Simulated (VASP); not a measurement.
# H18C11S5O5 in VASP: single point with PBE

Aim: the single point of H18C11S5O5 with PBE.

Program: VASP 6.6.1. These are calculated values, not measurements. Logs are shortened: lines on timing, memory, paths and dates and some standing lists are left out, and cuts for length are marked.

## Step 1: The cell of the first run

The cell holds a disordered packing, 39 atoms: a = 8.841 Å, b = 8.841 Å, c = 8.841 Å, α = 90.00°, β = 90.00°, γ = 90.00°.

## Step 2: Single point, PBE

INCAR

```
SYSTEM = H18C11S5O5
  PREC = Accurate
  ENCUT = 1000
  EDIFF = 1E-6
  ISMEAR = -1
  SIGMA = 0.02
  LREAL = Auto
  LASPH = .True.
  NELM = 120
  ALGO = Normal
  ISIF = 2
  LWAVE = .False.
  LCHARG = .False.
  GGA = PE
  NBANDS = 86
  GGA_COMPAT = .False.
```

KPOINTS

```
regular mesh
0
Gamma
  1 1 1
  0 0 0
```

POSCAR

```
H18C11S5O5
1.0
    8.8408230000      0.0000000000      0.0000000000
    0.0000000000      8.8408230000      0.0000000000
    0.0000000000      0.0000000000      8.8408230000
C H O S
11 18 5 5
Direct
   -0.0248637382      0.0786047772      0.0030540657
    0.0787928166      0.2026922677      0.0632501888
    0.2968725525      0.0359288382      0.5597780820
    0.2710695735      0.1116509928      0.7128485396
    0.3704911076      0.6159824966      0.8346401656
    0.1995383731      0.5916909746      0.8397285516
    0.4603482106      0.3432708860      0.2903286486
    0.7671951926      0.6107554661      0.0473394207
    0.7505341361      0.9650037854      0.5984023298
    0.8994852435      0.3614029044      0.3794551050
    0.3216853941      0.8440224210      0.1869909837
   -0.1198338243      0.0564779293      0.0805075778
   -0.0737638116      0.1101779651     -0.1069416133
    0.0365482695     -0.0286272249     -0.0129545533
    0.1771659094      0.2207576431     -0.0104692024
    0.0180429772      0.3108117626      0.0719408653
    0.1226644282      0.1743321288      0.1762491042
    0.2643499214      0.1109582953      0.4658928924
    0.4163298094      0.0057213037      0.5434409772
    0.2296598699     -0.0682413670      0.5490988576
    0.3005111293      0.0358907103      0.8070013702
    0.3398495852      0.2147841618      0.7251740297
    0.1518546521      0.1436842080      0.7271137304
    0.4308926404      0.5228915503      0.8906434769
    0.4119474796      0.6228910677      0.7174784984
    0.4034818303      0.7217975410      0.8910656017
    0.1383720090      0.6841304265      0.7833272758
    0.1673801793      0.4852954738      0.7839317585
    0.1582281619      0.5850377067      0.9567812904
    0.4501610015      0.2865397106      0.1712106629
    0.7615364260      0.5289555083     -0.0565524995
    0.7439071820      1.0786302151      0.5304912127
    0.8128198623      0.3249414568      0.2868609170
    0.3968615127      0.9313460123      0.1218804178
    0.4730524616      0.4192280088      0.4504741163
    0.7748333388      0.7213969119      0.1854260418
    0.7589576662      0.8122996638      0.6884114155
    1.0151886661      0.4112777952      0.5039775080
    0.2217200045      0.7257141250      0.2734700891
```

Potentials or basis: VASP PAW PBE potentials, release 64 (C_h, H_h, O_h, S).

Run with:

```
$ cat potpaw_PBE.64/C_h/POTCAR potpaw_PBE.64/H_h/POTCAR potpaw_PBE.64/O_h/POTCAR potpaw_PBE.64/S/POTCAR > POTCAR
$ mpirun -np 1 vasp_gam > vasp.out
```

OUTCAR:

```text
SYSTEM = H18C11S5O5
   PREC = Accurate
   ENCUT = 1000
   EDIFF = 1E-6
   ISMEAR = -1
   LREAL = Auto
   LASPH = .True.
   NELM = 120
   ISIF = 2
   GGA = PE

 ion  position               nearest neighbor table
   1  0.975  0.079  0.003-  13 1.10  12 1.10  14 1.10
   2  0.079  0.203  0.063-  15 1.10  16 1.10  17 1.10
   3  0.297  0.036  0.560-  19 1.10  20 1.10  18 1.10
   4  0.271  0.112  0.713-  23 1.10  21 1.10  22 1.10
   5  0.370  0.616  0.835-  24 1.10  26 1.10  25 1.10
   6  0.200  0.592  0.840-  29 1.10  28 1.10  27 1.10
   7  0.460  0.343  0.290-  30 1.17  35 1.57
   8  0.767  0.611  0.047-  31 1.17  36 1.57
   9  0.751  0.965  0.598-  32 1.17  37 1.57
  10  0.899  0.361  0.379-  33 1.17  38 1.57
  11  0.322  0.844  0.187-  34 1.17  39 1.57
  12  0.880  0.056  0.081-   1 1.10
  13  0.926  0.110  0.893-   1 1.10
  14  0.037  0.971  0.987-   1 1.10
  15  0.177  0.221  0.990-   2 1.10
  16  0.018  0.311  0.072-   2 1.10
  17  0.123  0.174  0.176-   2 1.10
[... 20 lines left out ...]
  38  0.015  0.411  0.504-  10 1.57
  39  0.222  0.726  0.273-  11 1.57

  LATTYP: Found a simple cubic cell.
 ALAT       =     8.8408230000

  Lattice vectors:

 A1 = (   8.8408230000,   0.0000000000,   0.0000000000)
 A2 = (   0.0000000000,   8.8408230000,   0.0000000000)
 A3 = (   0.0000000000,   0.0000000000,   8.8408230000)

Analysis of symmetry for initial positions (statically):
=====================================================================
 Subroutine PRICEL returns:
 Original cell was already a primitive cell.

 Routine SETGRP: Setting up the symmetry group for a
 simple cubic supercell.

 Subroutine GETGRP returns: Found  1 space group operations
 (whereof  1 operations were pure point group operations)
 out of a pool of 48 trial point group operations.

The static configuration has the point symmetry C_1 .

Analysis of symmetry for dynamics (positions and initial velocities):
=====================================================================
 Subroutine PRICEL returns:
 Original cell was already a primitive cell.

 Routine SETGRP: Setting up the symmetry group for a
 simple cubic supercell.

 Subroutine GETGRP returns: Found  1 space group operations
 (whereof  1 operations were pure point group operations)
 out of a pool of 48 trial point group operations.

The dynamic configuration has the point symmetry C_1 .

 Subroutine INISYM returns: Found  1 space group operations
 (whereof  1 operations are pure point group operations),
 and found     1 'primitive' translations

----------------------------------------------------------------------------------------

                                     Primitive cell

  volume of cell :     691.0001

  direct lattice vectors                    reciprocal lattice vectors
     8.840823000  0.000000000  0.000000000     0.113111641  0.000000000  0.000000000
     0.000000000  8.840823000  0.000000000     0.000000000  0.113111641  0.000000000
     0.000000000  0.000000000  8.840823000     0.000000000  0.000000000  0.113111641

  length of vectors
     8.840823000  8.840823000  8.840823000     0.113111641  0.113111641  0.113111641

  position of ions in fractional coordinates (direct lattice)
     0.975136262  0.078604777  0.003054066
     0.078792817  0.202692268  0.063250189
     0.296872552  0.035928838  0.559778082
     0.271069574  0.111650993  0.712848540
     0.370491108  0.615982497  0.834640166
     0.199538373  0.591690975  0.839728552
[... 31 lines left out ...]
     0.015188666  0.411277795  0.503977508
     0.221720004  0.725714125  0.273470089

  ion indices of the primitive-cell ions
   primitive index   ion index
                 1           1
                 2           2
                 3           3
                 4           4
                 5           5
                 6           6
[... 31 lines left out ...]
                38          38
                39          39

----------------------------------------------------------------------------------------

 KPOINTS: regular mesh

Automatic generation of k-mesh.
 Grid dimensions read from file:
 generate k-points for:    1    1    1

 Generating k-lattice:

  Cartesian coordinates                     Fractional coordinates (reciprocal lattice)
     0.113111641  0.000000000  0.000000000     1.000000000  0.000000000  0.000000000
     0.000000000  0.113111641  0.000000000     0.000000000  1.000000000  0.000000000
     0.000000000  0.000000000  0.113111641     0.000000000  0.000000000  1.000000000

  Length of vectors
     0.113111641  0.113111641  0.113111641

  Shift w.r.t. Gamma in fractional coordinates (k-lattice)
     0.000000000  0.000000000  0.000000000

 Subroutine IBZKPT returns following result:
 ===========================================

 Found      1 irreducible k-points:

 Following reciprocal coordinates:
            Coordinates               Weight
  0.000000  0.000000  0.000000      1.000000
   k-points           NKPTS =      1   k-points in BZ     NKDIM =      1   number of bands    NBANDS=     86
   number of dos      NEDOS =    301   number of ions     NIONS =     39
   total plane-waves  NPLWV = 884736
   dimension x,y,z NGX =    96 NGY =   96 NGZ =   96
   dimension x,y,z NGXF=   192 NGYF=  192 NGZF=  192
   ions per type =              11  18   5   5
   NGX,Y,Z   is equivalent  to a cutoff of  18.05, 18.05, 18.05 a.u.
   NGXF,Y,Z  is equivalent  to a cutoff of  36.10, 36.10, 36.10 a.u.
 SYSTEM =  H18C11S5O5
   PREC   = accura    normal or accurate (medium, high low for compatibility)
   ISTART =      0    job   : 0-new  1-cont  2-samecut
   ICHARG =      2    charge: 1-file 2-atom 10-const
   ISPIN  =      1    spin polarized calculation?
   LNONCOLLINEAR =      F non collinear calculations
   LSORBIT =      F    spin-orbit coupling
   LASPH  =      T    aspherical Exc in radial PAW
   ENCUT  = 1000.0 eV  73.50 Ry    8.57 a.u.  22.80 22.80 22.80*2*pi/ulx,y,z
   NELM   =    120;   NELMIN=  2; NELMDL= -5     # of ELM steps
   EDIFF  = 0.1E-05   stopping-criterion for ELM
   LREAL  =      T    real-space projection
   EDIFFG = 0.1E-04   stopping-criterion for IOM
   NSW    =      0    number of steps for IOM
[... 5 lines left out ...]
   TEBEG  =    0.0;   TEEND  =   0.0 temperature during run
   PSTRESS=    0.0 pullay stress
   NELECT =     122.0000    total number of electrons
   NUPDOWN=      -1.0000    fix difference up-down
   EMIN   =  10.00;   EMAX   =-10.00  energy-range for DOS
   EFERMI =   0.00;   METHOD = LEGACY
   ISMEAR =    -1;   SIGMA  =   0.02  broadening in eV -4-tet -1-fermi 0-gaus
   EFERMI_NEDOS =   21; number of points for ismear=-14 and -15
   IALGO  =     38    algorithm
   IMIX   =      4    mixing-type and parameters
     AMIX     =   0.40;   BMIX     =  1.00
     AMIX_MAG =   1.60;   BMIX_MAG =  1.00
  volume/ion in A,a.u.               =      17.72       119.57
  Fermi-wavevector in a.u.,A,eV,Ry     =   0.918407  1.735538 11.476137  0.843472
  Thomas-Fermi vector in A             =   2.043486
   LORBIT       =      0    0 simple, 1 ext, 2 COOP (PROOUT), +10 PAW based schemes
   GGA     = PE    functional components
   LHFCALC =     F    Hartree Fock is set to
   AEXX    =    0.0000 exact exchange contribution
   IVDW    =     0    specifies the selected vdW correction
   LEPSILON=     F    determine dielectric tensor
   LRPA    =     F    only Hartree local field effects (RPA)
 non-spin polarized calculation
  energy-cutoff  :     1000.00
  volume of cell :      691.00
 maximum number of plane-waves:     24755
 NGX is ok and might be reduce to    90
   NGX = 45   NGY = 45   NGZ = 45

 number of electron     121.9999999 magnetization

 Free energy of the ion-electron system (eV)
  ---------------------------------------------------
  ext. energy  EPLUGINS =         0.00000000
  ---------------------------------------------------
  free energy    TOTEN  =      -221.56678923 eV

  energy without entropy =     -221.56678923  energy(sigma->0) =     -221.56678923

 E-fermi :  -2.9158     XC(G=0):  -6.1962

 val. band max:       -3.4130641561   @ k =   0.0000   0.0000   0.0000
 cond. band min:       1.4770144533   @ k =   0.0000   0.0000   0.0000
 fundamental gap:      4.8900786094
 Fermi energy:        -2.9158281022

 k-point     1 :       0.0000    0.0000    0.0000
  band No.  band energies     occupation
      1     -24.8276      2.00000
      2     -24.8072      2.00000
      3     -24.7822      2.00000
      4     -24.7224      2.00000
      5     -24.6175      2.00000
      6     -16.8435      2.00000
[... 65 lines left out ...]
     72       2.1721      0.00000
     73       3.4293      0.00000
 [bands above 73 left out]

------------------------ aborting loop because EDIFF is reached ----------------------------------------

  FORCE on cell =-STRESS in cart. coord.  units (eV):
  Direction    XX          YY          ZZ          XY          YZ          ZX
  --------------------------------------------------------------------------------------
  -------------------------------------------------------------------------------------
  Total        0.7987060     -0.5267839     -0.4858763     -0.3750026      0.1014380     -0.2509398
  in kB        1.8519082     -1.2214199     -1.1265701     -0.8694943      0.2351977     -0.5818379
  external PRESSURE =      -0.1653606 kB  Pullay stress =       0.0000000 kB

 VOLUME and BASIS-vectors are now :
 -----------------------------------------------------------------------------
  energy-cutoff  :     1000.00
  volume of cell :      691.00
      direct lattice vectors                 reciprocal lattice vectors
     8.840823000  0.000000000  0.000000000     0.113111641  0.000000000  0.000000000
     0.000000000  8.840823000  0.000000000     0.000000000  0.113111641  0.000000000
     0.000000000  0.000000000  8.840823000     0.000000000  0.000000000  0.113111641

 POSITION                                       TOTAL-FORCE (eV/Angst)
 -----------------------------------------------------------------------------------
      8.62101      0.69493      0.02700        -0.036892     -0.051306      0.002855
      0.69659      1.79197      0.55918         0.028489      0.039127      0.013867
      2.62460      0.31764      4.94890        -0.035273     -0.004903      0.039266
      2.39648      0.98709      6.30217         0.046959      0.010724     -0.052224
      3.27545      5.44579      7.37891         0.007148      0.006404     -0.016723
      1.76408      5.23104      7.42389        -0.009349     -0.019447      0.009973
[... 31 lines left out ...]
      0.13428      3.63603      4.45558        -0.197504     -0.071027     -0.245327
      1.96019      6.41591      2.41770         0.191442      0.259908     -0.196503
 -----------------------------------------------------------------------------------
    total drift:                               -0.010046     -0.022249     -0.026260

  FREE ENERGIE OF THE ION-ELECTRON SYSTEM (eV)
  ---------------------------------------------------
  free  energy   TOTEN  =      -221.5667892313 eV

  energy  without entropy=     -221.5667892312  energy(sigma->0) =     -221.56678923
```

Run time: 3.1 min. Hardware: 1 thread of Intel Xeon 6975P-C (Granite Rapids), shared host; peak memory 1.5 GiB.

Results:

```yaml
Free_energy: -221.5668 eV
Pressure: 0.0 GPa
Largest_force: 0.474 eV/Å
Band_gap_on_the_k_mesh: 4.89 eV
```

Forces on the atoms (eV/Å):
```
C   -0.037 -0.051  0.003
C    0.028  0.039  0.014
C   -0.035 -0.005  0.039
C    0.047  0.011 -0.052
C    0.007  0.006 -0.017
C   -0.009 -0.019  0.010
C    0.019  0.077  0.190
C   -0.004  0.148  0.193
C    0.010 -0.142  0.085
C    0.202  0.098  0.250
C   -0.126 -0.150  0.102
H    0.064  0.032 -0.059
H    0.013 -0.018  0.034
H   -0.057  0.063  0.016
H   -0.049 -0.020  0.050
H    0.050 -0.045 -0.009
H   -0.018  0.020 -0.033
H    0.001 -0.035  0.050
H   -0.025 -0.015 -0.006
H    0.047  0.044  0.010
H    0.015  0.021 -0.037
H   -0.046 -0.067 -0.017
H    0.030  0.009 -0.009
H   -0.001  0.011 -0.015
H   -0.016  0.011  0.053
H   -0.008 -0.035 -0.038
H    0.001 -0.007  0.003
H    0.013  0.029  0.030
H    0.014  0.011 -0.033
O    0.047  0.159  0.241
O    0.029  0.063  0.073
O    0.018 -0.263  0.171
O   -0.046 -0.007 -0.005
O   -0.087 -0.116  0.099
S   -0.037 -0.201 -0.427
S   -0.027 -0.225 -0.253
S   -0.020  0.378 -0.265
S   -0.198 -0.071 -0.245
S    0.191  0.260 -0.197
```

Stress tensor (GPa, compression positive):
```
 0.19 -0.09 -0.06
-0.09 -0.12  0.02
-0.06  0.02 -0.11
```

Levels at points of the mesh, in eV from the valence-band top:
| k point | band 57 | band 58 | band 59 | band 60 | band 61 | band 62 | band 63 | band 64 | band 65 | band 66 |
| --- | --- | --- | --- | --- | --- | --- | --- | --- | --- | --- |
| (0.00, 0.00, 0.00) | -0.29 | -0.28 | -0.22 | -0.13 | 0.00 | 4.89 | 4.93 | 4.95 | 5.05 | 5.07 |

Caveat: the k points lie up to 0.71 Å⁻¹ apart.
